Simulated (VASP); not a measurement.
# Pd (P6_3/mmc) in VASP: a series of runs, part 2 of 2

VASP 6.6.1.

### Step 5. Relaxation of cell and atoms, PBEsol

Input file INCAR:

```
SYSTEM = Pd
PREC     = Accurate       ! precision mode
ENCUT    = 600            ! plane-wave cutoff, eV
EDIFF    = 1E-7           ! SCF threshold, eV
ISMEAR   = 0              ! smearing method
SIGMA    = 0.1            ! smearing width, eV
LREAL    = .FALSE.        ! projectors in reciprocal space
LASPH    = .TRUE.         ! aspherical terms in the spheres
NELM     = 80             ! most SCF steps
ALGO     = Normal         ! electronic algorithm
ISIF     = 3              ! what is computed and relaxed
LWAVE    = .FALSE.        ! write WAVECAR
LCHARG   = .FALSE.        ! write CHGCAR
GGA      = PS             ! functional
IBRION   = 2              ! ionic algorithm
NSW      = 80             ! ionic steps
EDIFFG   = -0.05          ! ionic threshold
```

Input file KPOINTS:

```
Automatic mesh
0
G
  12 12 2
  0 0 0
```

Input file POSCAR:

```
Pd
1.0
    2.7862087092      0.0000000000      0.0000000000
   -1.3931043546      2.4129275224      0.0000000000
    0.0000000000      0.0000000000      9.0997079698
Pd
4
Direct
    0.0000000000      0.0000000000      0.0000000000
    0.0000000000      0.0000000000      0.5000000000
    0.3333333333      0.6666666667      0.2500000000
    0.6666666667      0.3333333333      0.7500000000
```

Potentials or basis: VASP PAW PBE potentials, release 64 (Pd).

The run is started by

```bash
> cat potpaw_PBE.64/Pd/POTCAR > POTCAR
> mpirun -np 1 vasp_std > vasp.out
```

OUTCAR:

```text
SYSTEM = Pd
   PREC = Accurate
   ENCUT = 600
   EDIFF = 1E-7
   ISMEAR = 0
   LREAL = .FALSE.
   LASPH = .TRUE.
   NELM = 80
   ISIF = 3
   GGA = PS
   IBRION = 2
   NSW = 80
   EDIFFG = -0.05

 ion  position               nearest neighbor table
   1  0.000  0.000  0.000-   3 2.79   4 2.79   3 2.79   4 2.79   4 2.79   3 2.79
   2  0.000  0.000  0.500-   3 2.79   4 2.79   3 2.79   4 2.79   4 2.79   3 2.79
   3  0.333  0.667  0.250-   1 2.79   2 2.79   1 2.79   2 2.79   1 2.79   2 2.79
   4  0.667  0.333  0.750-   1 2.79   2 2.79   1 2.79   2 2.79   1 2.79   2 2.79

  LATTYP: Found a hexagonal cell.
 ALAT       =     2.7862087092
 C/A-ratio  =     3.2659821713

  Lattice vectors:

 A1 = (   2.7862087092,   0.0000000000,   0.0000000000)
 A2 = (  -1.3931043546,   2.4129275224,   0.0000000000)
 A3 = (   0.0000000000,   0.0000000000,   9.0997079698)

Analysis of symmetry for initial positions (statically):
=====================================================================
 Subroutine PRICEL returns:
 Original cell was already a primitive cell.

 Routine SETGRP: Setting up the symmetry group for a
 hexagonal supercell.

 Subroutine GETGRP returns: Found 24 space group operations
 (whereof 12 operations were pure point group operations)
 out of a pool of 24 trial point group operations.

The static configuration has the point symmetry D_3d.
 The point group associated with its full space group is D_6h.

Analysis of symmetry for dynamics (positions and initial velocities):
=====================================================================
 Subroutine PRICEL returns:
 Original cell was already a primitive cell.

 Routine SETGRP: Setting up the symmetry group for a
 hexagonal supercell.

 Subroutine GETGRP returns: Found 24 space group operations
 (whereof 12 operations were pure point group operations)
 out of a pool of 24 trial point group operations.

The dynamic configuration has the point symmetry D_3d.
 The point group associated with its full space group is D_6h.

 Subroutine INISYM returns: Found 24 space group operations
 (whereof 12 operations are pure point group operations),
 and found     1 'primitive' translations

----------------------------------------------------------------------------------------

                                     Primitive cell

  volume of cell :      61.1766

  direct lattice vectors                    reciprocal lattice vectors
     2.786208709  0.000000000  0.000000000     0.358910658  0.207217165  0.000000000
    -1.393104355  2.412927522  0.000000000     0.000000000  0.414434330  0.000000000
     0.000000000  0.000000000  9.099707970     0.000000000  0.000000000  0.109893637

  length of vectors
     2.786208709  2.786208709  9.099707970     0.414434330  0.414434330  0.109893637

  position of ions in fractional coordinates (direct lattice)
     0.000000000  0.000000000  0.000000000
     0.000000000  0.000000000  0.500000000
     0.333333333  0.666666667  0.250000000
[... 32 lines left out ...]

 Found     38 irreducible k-points:

 Following reciprocal coordinates:
            Coordinates               Weight
  0.000000  0.000000  0.000000      1.000000
  0.083333 -0.000000  0.000000      6.000000
  0.166667  0.000000  0.000000      6.000000
  0.250000  0.000000  0.000000      6.000000
  0.333333  0.000000  0.000000      6.000000
  0.416667  0.000000  0.000000      6.000000
[... 16 lines left out ...]
  0.250000  0.000000  0.500000      6.000000
  0.333333  0.000000  0.500000      6.000000
 [... further k-points ...]
   k-points           NKPTS =     38   k-points in BZ     NKDIM =     38   number of bands    NBANDS=     24
   number of dos      NEDOS =    301   number of ions     NIONS =      4
   total plane-waves  NPLWV =  46080
   dimension x,y,z NGX =    24 NGY =   24 NGZ =   80
   dimension x,y,z NGXF=    48 NGYF=   48 NGZF=  160
   ions per type =               4
   NGX,Y,Z   is equivalent  to a cutoff of  14.32, 14.32, 14.62 a.u.
   NGXF,Y,Z  is equivalent  to a cutoff of  28.64, 28.64, 29.23 a.u.
 SYSTEM =  Pd
   PREC   = accura    normal or accurate (medium, high low for compatibility)
   ISTART =      0    job   : 0-new  1-cont  2-samecut
   ICHARG =      2    charge: 1-file 2-atom 10-const
   ISPIN  =      1    spin polarized calculation?
   LNONCOLLINEAR =      F non collinear calculations
   LSORBIT =      F    spin-orbit coupling
   LASPH  =      T    aspherical Exc in radial PAW
   ENCUT  =  600.0 eV  44.10 Ry    6.64 a.u.   5.56  5.56 18.17*2*pi/ulx,y,z
   NELM   =     80;   NELMIN=  2; NELMDL= -5     # of ELM steps
   EDIFF  = 0.1E-06   stopping-criterion for ELM
   LREAL  =      F    real-space projection
   EDIFFG = -.5E-01   stopping-criterion for IOM
   NSW    =     80    number of steps for IOM
   IBRION =      2    ionic relax: 0-MD 1-quasi-New 2-CG
   NFREE  =      1    steps in history (QN), initial steepest desc. (CG)
   ISIF   =      3    stress and relaxation
   ISYM   =      2    0-nonsym 1-usesym 2-fastsym
   POTIM  = 0.5000    time-step for ionic-motion
   TEBEG  =    0.0;   TEEND  =   0.0 temperature during run
   PSTRESS=    0.0 pullay stress
   NELECT =      40.0000    total number of electrons
   NUPDOWN=      -1.0000    fix difference up-down
   EMIN   =  10.00;   EMAX   =-10.00  energy-range for DOS
   EFERMI =   0.00;   METHOD = LEGACY
   ISMEAR =     0;   SIGMA  =   0.10  broadening in eV -4-tet -1-fermi 0-gaus
   EFERMI_NEDOS =   21; number of points for ismear=-14 and -15
   IALGO  =     38    algorithm
   IMIX   =      4    mixing-type and parameters
     AMIX     =   0.40;   BMIX     =  1.00
     AMIX_MAG =   1.60;   BMIX_MAG =  1.00
  volume/ion in A,a.u.               =      15.29       103.21
  Fermi-wavevector in a.u.,A,eV,Ry     =   1.420909  2.685129 27.469936  2.018983
  Thomas-Fermi vector in A             =   2.541775
   LORBIT       =      0    0 simple, 1 ext, 2 COOP (PROOUT), +10 PAW based schemes
   GGA     = PS    functional components
   LHFCALC =     F    Hartree Fock is set to
   AEXX    =    0.0000 exact exchange contribution
   IVDW    =     0    specifies the selected vdW correction
   LEPSILON=     F    determine dielectric tensor
   LRPA    =     F    only Hartree local field effects (RPA)
 conjugate gradient relaxation of ions
 non-spin polarized calculation
 Gauss-broadening in eV      SIGMA  =   0.10
  energy-cutoff  :      600.00
  volume of cell :       61.18
 maximum number of plane-waves:      2088
 NGX is ok and might be reduce to    24

--------------------------------------- Ionic step        1  -------------------------------------------

 number of electron      40.0000001 magnetization

 Free energy of the ion-electron system (eV)
  ---------------------------------------------------
  ext. energy  EPLUGINS =         0.00000000
  ---------------------------------------------------
  free energy    TOTEN  =       -23.73496735 eV

  energy without entropy =      -23.68227891  energy(sigma->0) =      -23.70862313

------------------------ aborting loop because EDIFF is reached ----------------------------------------

  FORCE on cell =-STRESS in cart. coord.  units (eV):
  Direction    XX          YY          ZZ          XY          YZ          ZX
  --------------------------------------------------------------------------------------
  -------------------------------------------------------------------------------------
  Total       -3.5164579     -3.5164579     -3.1469630      0.0000000      0.0000000      0.0000000
  in kB      -92.0938502    -92.0938502    -82.4170081      0.0000000      0.0000000      0.0000000
  external PRESSURE =     -88.8682362 kB  Pullay stress =       0.0000000 kB
[... 25 lines left out ...]
--------------------------------------- Ionic step        2  -------------------------------------------

 number of electron      40.0000008 magnetization

 E-fermi :  11.2383     XC(G=0): -13.9395

 val. band max:       11.2375133147   @ k =   0.2500   0.1667   0.0000
 cond. band min:      11.2417084667   @ k =   0.4167   0.1667   0.5000
 fundamental gap:      0.0041951520
 Fermi energy:        11.2383265711

 k-point     1 :       0.0000    0.0000    0.0000
  band No.  band energies     occupation
      1       3.2487      2.00000
      2       5.0214      2.00000
      3       5.0241      2.00000
      4       5.1235      2.00000
      5       7.8392      2.00000
      6       7.8755      2.00000
[... 676 lines left out ...]
--------------------------------------- Ionic step        3  -------------------------------------------

 number of electron      39.9999999 magnetization

 Free energy of the ion-electron system (eV)
  ---------------------------------------------------
  ext. energy  EPLUGINS =         0.00000000
  ---------------------------------------------------
  free energy    TOTEN  =       -23.82208311 eV

  energy without entropy =      -23.77274939  energy(sigma->0) =      -23.79741625

 E-fermi :   9.8499     XC(G=0): -13.4568

 val. band max:        9.8463026802   @ k =   0.2500   0.1667   0.0000
 cond. band min:       9.8531866995   @ k =   0.4167   0.1667   0.5000
 fundamental gap:      0.0068840193
 Fermi energy:         9.8498767841

 k-point     1 :       0.0000    0.0000    0.0000
  band No.  band energies     occupation
      1       2.4955      2.00000
      2       4.2066      2.00000
      3       4.2084      2.00000
      4       4.3923      2.00000
      5       6.8560      2.00000
      6       6.8911      2.00000
[... 670 lines left out ...]
  FREE ENERGIE OF THE ION-ELECTRON SYSTEM (eV)
  ---------------------------------------------------
  free  energy   TOTEN  =       -23.8220831124 eV

  energy  without entropy=      -23.7727493884  energy(sigma->0) =      -23.79741625

 reached required accuracy - stopping structural energy minimisation
```

Wall time 94 s (1 thread of Intel Xeon 6975P-C (Granite Rapids), shared host); peak memory 0.24 GiB.

What came out:

- Free energy: -23.8221 eV
- Relaxed volume: 14.57 Å³/atom
- Relaxed cell: a = 2.740 Å, b = 2.740 Å, c = 8.964 Å, α = 90.00°, β = 90.00°, γ = 120.00°
- Space group after relaxing (to 0.1 Å): P6_3/mmc (No. 194)
- Energy gained by relaxing: 21.8 meV/atom
- Ionic steps: 3
- Pressure after relaxing: -0.2 GPa

Stress tensor (GPa, compression positive):
```
-0.44  0.00  0.00
 0.00 -0.44  0.00
 0.00  0.00  0.33
```

The path:
```tsv
step	energy change (eV)	largest force (eV/Å)	pressure (GPa)	volume (Å³)
1	0.0000	0.0000	-8.89	61.18
2	0.1450	0.0000	19.04	53.97
3	-0.0871	0.0000	-0.19	58.27
```

Final structure:
```
Pd
1.0
     2.73966    0.00000    0.00000
    -1.36983    2.37262    0.00000
     0.00000    0.00000    8.96366
Pd
4
Direct
  0.00000 0.00000 0.00000
  0.00000 0.00000 0.50000
  0.33333 0.66667 0.25000
  0.66667 0.33333 0.75000
```

Caveat: the highest band is partly filled, so the run has too few bands; the PAW data sets were made with another functional, which shifts forces and pressure a little.

### Step 6. Overview

| task | cell | k mesh | cutoff (eV) | gap on the mesh (eV) | pressure (GPa) |
| --- | --- | --- | --- | --- | --- |
| single point | a = 2.786, b = 2.786, c = 9.100 Å, angles 90.0, 90.0, 120.0°, 4 atoms | 6 × 6 × 2 | 520 | none | -9.7 |
| single point | a = 2.736, b = 2.736, c = 8.986 Å, angles 90.0, 90.0, 120.0°, 4 atoms | 12 × 12 × 2 | 520 | none | -0.2 |
| single point | a = 2.732, b = 2.732, c = 9.021 Å, angles 90.0, 90.0, 120.0°, 4 atoms | 18 × 18 × 6 | 520 | none | -0.3 |
| relaxation of cell and atoms | relaxed from a = 2.786, b = 2.786, c = 9.100 Å, angles 90.0, 90.0, 120.0°, 4 atoms | 12 × 12 × 2 | 600 | - | -0.2 |

Alike in all rows: level PBEsol; potentials or basis VASP PAW PBE potentials, release 64 (Pd); no spin polarisation; smearing gaussian 0.1 eV.

Caveats: some runs use coarse meshes; the PAW data sets were made with another functional, which shifts forces and pressure a little; the highest band is partly filled, so the run has too few bands (at least some runs).

Absolute energies hang on the potentials; compare differences alone.

The gap in the log of VASP goes by the Fermi energy; the results here count the filled bands.